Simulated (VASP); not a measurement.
## ZnS: relaxation of shape and atoms at fixed volume with PBE

The system is ZnS.

```
Zn S
1.0
     3.92376    0.00000    0.00000
    -1.96188    3.39808    0.00000
     0.00000    0.00000   32.06583
Zn S
10 10
Direct
  0.00000 0.00000 0.59991
  0.66667 0.33333 0.20011
  0.66667 0.33333 0.79993
  0.33333 0.66667 0.69985
  0.00000 0.00000 0.30006
  0.00000 0.00000 0.00009
  0.33333 0.66667 0.90002
  0.66667 0.33333 0.49996
  0.33333 0.66667 0.10018
  0.33333 0.66667 0.40001
  0.00000 0.00000 0.07517
  0.00000 0.00000 0.67486
  0.33333 0.66667 0.97496
  0.33333 0.66667 0.47496
  0.66667 0.33333 0.57491
  0.33333 0.66667 0.77481
  0.66667 0.33333 0.27507
  0.33333 0.66667 0.17512
  0.00000 0.00000 0.37501
  0.66667 0.33333 0.87502
```

```yaml
Program: VASP 6.6.1
Task: relaxation of shape and atoms at fixed volume
Functional: PBE
Potentials_or_basis: VASP PAW PBE potentials, release 64 (Zn, S)
Cutoff: 600 eV
k_mesh: 12 × 12 × 1
Occupations: gaussian, width 0.02 eV
Spin: no spin polarisation
Dipole_correction: no
Further_INCAR_settings: LREAL = Auto; ALGO = Normal; EDIFF = 1e-07; IBRION = 2; EDIFFG = -0.01; NSW = 50; ISIF = 4
```

| Property | Result |
| --- | --- |
| Energy gained by relaxing | 0.0 meV/atom |
| Ionic steps | 2 |
| Pressure after relaxing | -3.4 GPa |
| Largest force after relaxing | 0.008 eV/Å |
| Band gap on the k mesh | 1.78 eV |

Forces on the atoms (eV/Å):
```
Zn   0.000  0.000 -0.003
Zn   0.000  0.000 -0.003
Zn   0.000  0.000  0.001
Zn   0.000  0.000 -0.002
Zn   0.000  0.000  0.001
Zn   0.000  0.000 -0.002
Zn   0.000  0.000  0.000
Zn   0.000  0.000 -0.002
Zn   0.000  0.000 -0.008
Zn   0.000  0.000  0.002
S    0.000  0.000 -0.001
S    0.000  0.000  0.001
S    0.000  0.000  0.002
S    0.000  0.000  0.003
S    0.000  0.000  0.001
S    0.000  0.000  0.002
S    0.000  0.000  0.002
S    0.000  0.000 -0.001
S    0.000  0.000  0.002
S    0.000  0.000  0.003
```

Final structure:
```
CELL_PARAMETERS angstrom
3.92386 0.00000 0.00000
-1.96193 3.39816 0.00000
0.00000 0.00000 32.06429
ATOMIC_POSITIONS crystal
Zn 0.00000 0.00000 0.59990
Zn 0.66667 0.33333 0.20010
Zn 0.66667 0.33333 0.79994
Zn 0.33333 0.66667 0.69984
Zn 0.00000 0.00000 0.30006
Zn 0.00000 0.00000 0.00008
Zn 0.33333 0.66667 0.90002
Zn 0.66667 0.33333 0.49995
Zn 0.33333 0.66667 0.10016
Zn 0.33333 0.66667 0.40001
S 0.00000 0.00000 0.07517
S 0.00000 0.00000 0.67487
S 0.33333 0.66667 0.97497
S 0.33333 0.66667 0.47497
S 0.66667 0.33333 0.57492
S 0.33333 0.66667 0.77481
S 0.66667 0.33333 0.27507
S 0.33333 0.66667 0.17512
S 0.00000 0.00000 0.37502
S 0.66667 0.33333 0.87502
```

Levels at points of the mesh, in eV from the valence-band top:
```csv
k point,band 87,band 88,band 89,band 90,band 91,band 92,band 93,band 94
"(0.00, 0.00, 0.00)",-0.08,-0.01,0.00,0.00,1.78,2.40,2.42,3.07
"(0.50, 0.00, 0.00)",-0.89,-0.89,-0.83,-0.76,3.18,3.43,3.56,3.71
```

It took 11 min on 1 × NVIDIA H100 80GB with 1 thread of AMD EPYC 7R13 Processor (Zen 3), with other jobs on the host, peak memory 1.9 GiB.

A k mesh can miss the band edges.
